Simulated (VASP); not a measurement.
Here is a VASP 6.6.1 calculation.

The input INCAR:

```
SYSTEM = MgSc
ALGO = Normal
EDIFF = 1E-6
ENCUT = 520
GGA = CA
ISIF = 2
ISMEAR = 0
LASPH = .True.
LCHARG = .True.
LELF = .True.
LREAL = .False.
LVHAR = .True.
LWAVE = .False.
NBANDS = 14
NELM = 100
PREC = Accurate
SIGMA = 0.15
```

File KPOINTS:

```
k-points
0
Gamma
  14 14 14
  0 0 0
```

Contents of POSCAR:

```
MgSc
1.0
    3.5964512400      0.0000000000      0.0000000000
    0.0000000000      3.5964512400      0.0000000000
    0.0000000000      0.0000000000      3.5964512400
Mg Sc
1 1
Direct
    0.0000000000      0.0000000000      0.0000000000
    0.4678933354      0.4678933354      0.4678933354
```

Potentials or basis: VASP PAW LDA potentials, release 64 (Mg, Sc_sv).

The run is started by

```sh
$ cat potpaw_LDA.64/Mg/POTCAR potpaw_LDA.64/Sc_sv/POTCAR > POTCAR
$ mpirun -np 1 vasp_std > vasp.out
```

(1) What does it give for the largest force?

(2) What does it give for the band gap on the k mesh?

(3) Predict the pressure.

Results:

(1) 0.732 eV/Å.

(2) zero (an odd number of electrons rules out a gap without spin polarisation).

(3) -3.1 GPa.

Caveat: the cell differs from its parent crystal (all Sc atoms moved -0.200 Å, as atom 2 along Cartesian [1 1 1]); the cell stands under tension.

Timing: the LDA single point behind this (2 atoms in its input) needed 1.9 min on one MPI rank of Intel Xeon Platinum 8488C (Sapphire Rapids). The host was shared, so the time is rough.
